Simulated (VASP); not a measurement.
# VN in VASP: single point with PBE

Aim: the single point of VN with PBE.

Program: VASP 6.6.1. These are calculated values, not measurements. Logs are shortened: lines on timing, memory, paths and dates and some standing lists are left out, and cuts for length are marked.

## Step 1: The cell of the first run

The cell holds a slab with vacuum, 16 atoms: a = 2.911 Å, b = 4.117 Å, c = 24.188 Å, α = 90.00°, β = 90.00°, γ = 90.00°.

## Step 2: Single point, PBE

Contents of INCAR:

```
SYSTEM = VN
PREC     = Accurate       ! precision mode
ENCUT    = 520            ! plane-wave cutoff, eV
EDIFF    = 1E-6           ! SCF threshold, eV
ISMEAR   = 1              ! smearing method
SIGMA    = 0.1            ! smearing width, eV
LREAL    = .FALSE.        ! projectors in reciprocal space
LASPH    = .TRUE.         ! aspherical terms in the spheres
NELM     = 120            ! most SCF steps
ALGO     = Normal         ! electronic algorithm
ISIF     = 2              ! what is computed and relaxed
LWAVE    = .FALSE.        ! write WAVECAR
LCHARG   = .FALSE.        ! write CHGCAR
LDIPOL   = .TRUE.       
IDIPOL   = 3            
DIPOL    = 0.5 0.5 0.500
GGA      = PE             ! functional
NBANDS   = 86             ! bands
GGA_COMPAT= .FALSE.      
NELMDL   = -8
```

Contents of KPOINTS:

```
regular mesh
0
G
  14 10 1
  0 0 0
```

Contents of POSCAR:

```
VN
1.0
    2.9108335958      0.0000000000      0.0000000000
    0.0000000000      4.1165403022      0.0000000000
    0.0000000000      0.0000000000     24.1879327699
V N
8 8
Direct
    0.0000000000      0.0000000000      0.2980662416
    0.5000000000      0.5000000000      0.3399645802
    0.0000000000      0.0000000000      0.4140280032
    0.5000000000      0.5000000000      0.4637970230
    0.0000000000      0.0000000000      0.5362028799
    0.5000000000      0.5000000000      0.5859720390
    0.0000000000      1.0000000000      0.6600354284
    0.5000000000      0.5000000000      0.7019337136
    0.0000000000      0.5000000000      0.2854562785
    0.5000000000      0.0000000000      0.3495269658
    0.0000000000      0.5000000000      0.4054740608
    0.5000000000      0.0000000000      0.4721675613
    0.0000000000      0.5000000000      0.5278324111
    0.5000000000      1.0000000000      0.5945259467
    0.0000000000      0.5000000000      0.6504730365
    0.5000000000      0.0000000000      0.7145438304
```

Potentials or basis: VASP PAW PBE potentials, release 64 (V_sv, N).

Launch:

```sh
cat potpaw_PBE.64/V_sv/POTCAR potpaw_PBE.64/N/POTCAR > POTCAR
mpirun -np 1 vasp_std > vasp.out
```

OUTCAR:

```text
SYSTEM = VN
   PREC = Accurate
   ENCUT = 520
   EDIFF = 1E-6
   ISMEAR = 1
   LREAL = .FALSE.
   LASPH = .TRUE.
   NELM = 120
   ISIF = 2
   GGA = PE
   NELMDL = -8

 ion  position               nearest neighbor table
   1  0.000  0.000  0.298-  10 1.92  10 1.92   9 2.08   9 2.08   2 2.72   2 2.72   2 2.72   2 2.72
                             3 2.80
   2  0.500  0.500  0.340-   9 1.96   9 1.96  10 2.07  10 2.07  11 2.15  11 2.15   1 2.72   1 2.72
                             1 2.72   1 2.72
   3  0.000  0.000  0.414-  12 2.02  12 2.02  11 2.07  11 2.07  10 2.13  10 2.13   4 2.79   4 2.79
                             4 2.79   4 2.79   1 2.80
   4  0.500  0.500  0.464-  11 2.03  11 2.03  12 2.07  12 2.07  13 2.13  13 2.13   3 2.79   3 2.79
                             3 2.79   3 2.79
   5  0.000  0.000  0.536-  14 2.03  14 2.03  13 2.07  13 2.07  12 2.13  12 2.13   6 2.79   6 2.79
                             6 2.79   6 2.79
   6  0.500  0.500  0.586-  13 2.02  13 2.02  14 2.07  14 2.07  15 2.13  15 2.13   5 2.79   5 2.79
                             5 2.79   5 2.79   8 2.80
   7  0.000  0.000  0.660-  16 1.96  16 1.96  15 2.07  15 2.07  14 2.15  14 2.15   8 2.72   8 2.72
                             8 2.72   8 2.72
   8  0.500  0.500  0.702-  15 1.92  15 1.92  16 2.08  16 2.08   7 2.72   7 2.72   7 2.72   7 2.72
                             6 2.80
   9  0.000  0.500  0.285-   2 1.96   2 1.96   1 2.08   1 2.08
  10  0.500  0.000  0.350-   1 1.92   1 1.92   2 2.07   2 2.07   3 2.13   3 2.13
  11  0.000  0.500  0.405-   4 2.03   4 2.03   3 2.07   3 2.07   2 2.15   2 2.15
  12  0.500  0.000  0.472-   3 2.02   3 2.02   4 2.07   4 2.07   5 2.13   5 2.13
  13  0.000  0.500  0.528-   6 2.02   6 2.02   5 2.07   5 2.07   4 2.13   4 2.13
  14  0.500  0.000  0.595-   5 2.03   5 2.03   6 2.07   6 2.07   7 2.15   7 2.15
  15  0.000  0.500  0.650-   8 1.92   8 1.92   7 2.07   7 2.07   6 2.13   6 2.13
  16  0.500  0.000  0.715-   7 1.96   7 1.96   8 2.08   8 2.08

  LATTYP: Found a simple orthorhombic cell.
 ALAT       =     2.9108335958
 B/A-ratio  =     1.4142135463
 C/A-ratio  =     8.3096240214

  Lattice vectors:

 A1 = (   2.9108335958,   0.0000000000,   0.0000000000)
 A2 = (   0.0000000000,   4.1165403022,   0.0000000000)
 A3 = (   0.0000000000,   0.0000000000,  24.1879327699)

Analysis of symmetry for initial positions (statically):
=====================================================================
 Subroutine PRICEL returns:
 Original cell was already a primitive cell.

 Routine SETGRP: Setting up the symmetry group for a
 simple orthorhombic supercell.

 Subroutine GETGRP returns: Found  8 space group operations
 (whereof  4 operations were pure point group operations)
 out of a pool of  8 trial point group operations.

The static configuration has the point symmetry C_2v.
 The point group associated with its full space group is D_2h.

[... 158 lines left out ...]
   IALGO  =     38    algorithm
   IMIX   =      4    mixing-type and parameters
     AMIX     =   0.40;   BMIX     =  1.00
     AMIX_MAG =   1.60;   BMIX_MAG =  1.00
  volume/ion in A,a.u.               =      18.11       122.24
  Fermi-wavevector in a.u.,A,eV,Ry     =   1.296620  2.450257 22.874445  1.681224
  Thomas-Fermi vector in A             =   2.428065
   LORBIT       =      0    0 simple, 1 ext, 2 COOP (PROOUT), +10 PAW based schemes
   GGA     = PE    functional components
   LHFCALC =     F    Hartree Fock is set to
   AEXX    =    0.0000 exact exchange contribution
   IVDW    =     0    specifies the selected vdW correction
   LEPSILON=     F    determine dielectric tensor
   LRPA    =     F    only Hartree local field effects (RPA)
 non-spin polarized calculation
 Methfessel and Paxton  Order N= 1 SIGMA  =   0.10
  energy-cutoff  :      520.00
  volume of cell :      289.83
 maximum number of plane-waves:      7869
 NGX is ok and might be reduce to    24
   NGX = 11   NGY = 15   NGZ = 89

 number of electron     144.0000004 magnetization

 dipolmoment           0.000000      0.000000      0.000008 electrons x Angstroem

 Free energy of the ion-electron system (eV)
  ---------------------------------------------------
  ext. energy  EPLUGINS =         0.00000000
  ---------------------------------------------------
  free energy    TOTEN  =      -151.75018775 eV

  energy without entropy =     -151.75296190  energy(sigma->0) =     -151.75111247

 E-fermi :   3.5706     XC(G=0):  -7.3662

 val. band max:        3.5691395430   @ k =   0.4286   0.0000   0.0000
 cond. band min:       3.5707158876   @ k =   0.4286   0.4000   0.0000
 fundamental gap:      0.0015763445
 Fermi energy:         3.5706291454

 k-point     1 :       0.0000    0.0000    0.0000
  band No.  band energies     occupation
      1     -61.7079      2.00000
      2     -61.6885      2.00000
      3     -61.6215      2.00000
      4     -61.6159      2.00000
      5     -61.6092      2.00000
      6     -61.6086      2.00000
[... 2077 lines left out ...]
     83       4.9407     -0.00000
     84       4.9408     -0.00000

 [... further k-points ...]

 [bands above 84 left out]

------------------------ aborting loop because EDIFF is reached ----------------------------------------

 vacuum level on the upper side and lower side of the slab       (xc-potential included)        -0.195        -0.195

  FORCE on cell =-STRESS in cart. coord.  units (eV):
  Direction    XX          YY          ZZ          XY          YZ          ZX
  --------------------------------------------------------------------------------------
  -------------------------------------------------------------------------------------
  Total        4.3226699    -17.7596930      0.5811865      0.0000000      0.0000000      0.0000000
  in kB       23.8953917    -98.1742370      3.2127550      0.0000000      0.0000000      0.0000000
  external PRESSURE =     -23.6886968 kB  Pullay stress =       0.0000000 kB

 VOLUME and BASIS-vectors are now :
 -----------------------------------------------------------------------------
  energy-cutoff  :      520.00
  volume of cell :      289.83
      direct lattice vectors                 reciprocal lattice vectors
     2.910833596  0.000000000  0.000000000     0.343544200  0.000000000  0.000000000
     0.000000000  4.116540302  0.000000000     0.000000000  0.242922436  0.000000000
     0.000000000  0.000000000 24.187932770     0.000000000  0.000000000  0.041342930

 POSITION                                       TOTAL-FORCE (eV/Angst)
 -----------------------------------------------------------------------------------
      0.00000      0.00000      7.20961         0.000000      0.000000     -0.076968
      1.45542      2.05827      8.22304         0.000000      0.000000      0.036075
      0.00000      0.00000     10.01448         0.000000      0.000000     -0.025313
      1.45542      2.05827     11.21829         0.000000      0.000000      0.022972
      0.00000      0.00000     12.96964         0.000000      0.000000     -0.022972
      1.45542      2.05827     14.17345         0.000000      0.000000      0.025313
[... 8 lines left out ...]
      0.00000      2.05827     15.73360         0.000000      0.000000     -0.033564
      1.45542      0.00000     17.28334         0.000000      0.000000      0.036973
 -----------------------------------------------------------------------------------
    total drift:                                0.000000     -0.000000      0.004046

  FREE ENERGIE OF THE ION-ELECTRON SYSTEM (eV)
  ---------------------------------------------------
  free  energy   TOTEN  =      -151.7501877496 eV

  energy  without entropy=     -151.7529618989  energy(sigma->0) =     -151.75111247

 vacuum level on the upper side and lower side of the slab         7.486         7.486
```

OSZICAR:

```text
N       E                     dE             d eps       ncg     rms          rms(c)
DAV:   1     0.221227398234E+04    0.22123E+04   -0.86826E+04  8936   0.171E+03
DAV:   2     0.772950652811E+02   -0.21350E+04   -0.20847E+04  8624   0.554E+02
DAV:   3    -0.182016189326E+03   -0.25931E+03   -0.25504E+03 11458   0.175E+02
[... 28 lines left out ...]
DAV:  32    -0.151750178569E+03   -0.10457E-04   -0.16643E-06  6490   0.610E-03    0.824E-03
DAV:  33    -0.151750183996E+03   -0.54265E-05   -0.84691E-07  5500   0.484E-03    0.446E-03
DAV:  34    -0.151750186279E+03   -0.22839E-05   -0.48415E-07  5220   0.211E-03    0.280E-03
DAV:  35    -0.151750187418E+03   -0.11383E-05   -0.37690E-07  4978   0.250E-03    0.110E-03
DAV:  36    -0.151750187750E+03   -0.33182E-06   -0.14056E-07  4650   0.132E-03
   1 F= -.15175019E+03 E0= -.15175111E+03  d E =0.277415E-02
```

It took 1.6 h on 1 thread of Intel Xeon 8259CL, shared host; peak memory 0.92 GiB.

Results:

```
Free energy            : -151.7502 eV
Largest force          : 0.077 eV/Å
Band gap on the k mesh : zero (bands 72 and 73 overlap by 0.94 eV)
```

Forces in eV/Å, atoms in the order of the input:
```
V    0.000  0.000 -0.077
V    0.000  0.000  0.036
V    0.000  0.000 -0.025
V    0.000  0.000  0.023
V    0.000  0.000 -0.023
V    0.000  0.000  0.025
V    0.000  0.000 -0.036
V    0.000  0.000  0.077
N    0.000  0.000 -0.037
N    0.000  0.000  0.034
N    0.000  0.000 -0.017
N    0.000  0.000  0.017
N    0.000  0.000 -0.017
N    0.000  0.000  0.017
N    0.000  0.000 -0.034
N    0.000  0.000  0.037
```

Caveat: the run has no spin polarisation. With open d or f shells a metallic result of PBE can be an artefact of self-interaction; +U or a hybrid may open a gap.
